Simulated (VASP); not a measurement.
The system is SiO2.

```xyz
3
Lattice="0.0000 2.3493 2.3493 2.3493 0.0000 2.3493 2.3493 2.3493 0.0000" Properties=species:S:1:pos:R:3 pbc="T T T"
Si    0.0000    0.0000    0.0000
O     1.1747    1.1747    1.1747
O     3.5240    3.5240    3.5240
```

This cell differs from its parent crystal: strain +3.8%.

Program: VASP 6.6.1. Alike in all runs: task single point; potentials or basis VASP PAW PBE potentials, release 64 (Si, O); no spin polarisation; cell as given; cutoff (eV) 520.

Problem. Order these runs on this cell by their band gap on the k mesh, lowest first.
A. level HSE06; k mesh 6 × 6 × 6; smearing gaussian 0.01 eV; grid for exact exchange (PRECFOCK) Normal; share of exact exchange 0.25; screening parameter 0.2079 1/Å
B. level r2SCAN; k mesh 10 × 10 × 10; smearing gaussian 0.01 eV
C. level PBE; k mesh 10 × 10 × 10; smearing fermi-dirac 0.02 eV

Solution. C (0.80 eV), B (1.40 eV), A (2.15 eV).

Caveats: the cell stands under tension; the structure was generated, so it needn't be the stable form of SiO2; semilocal functionals underestimate gaps, and a narrow one can read as zero (at least some runs).

A k mesh can miss the band edges.

Wall times with 3 atoms in the input: PBE single point, 21 s; r2SCAN single point, 61 s; HSE06 single point, 16 min. They ran on one MPI rank of Intel Xeon Platinum 8488C (Sapphire Rapids). Launch command: `mpirun -np 1 vasp_std > vasp.out`. The times give a sense of scale, and aren't a controlled comparison. The hosts were shared, so the times are rough.
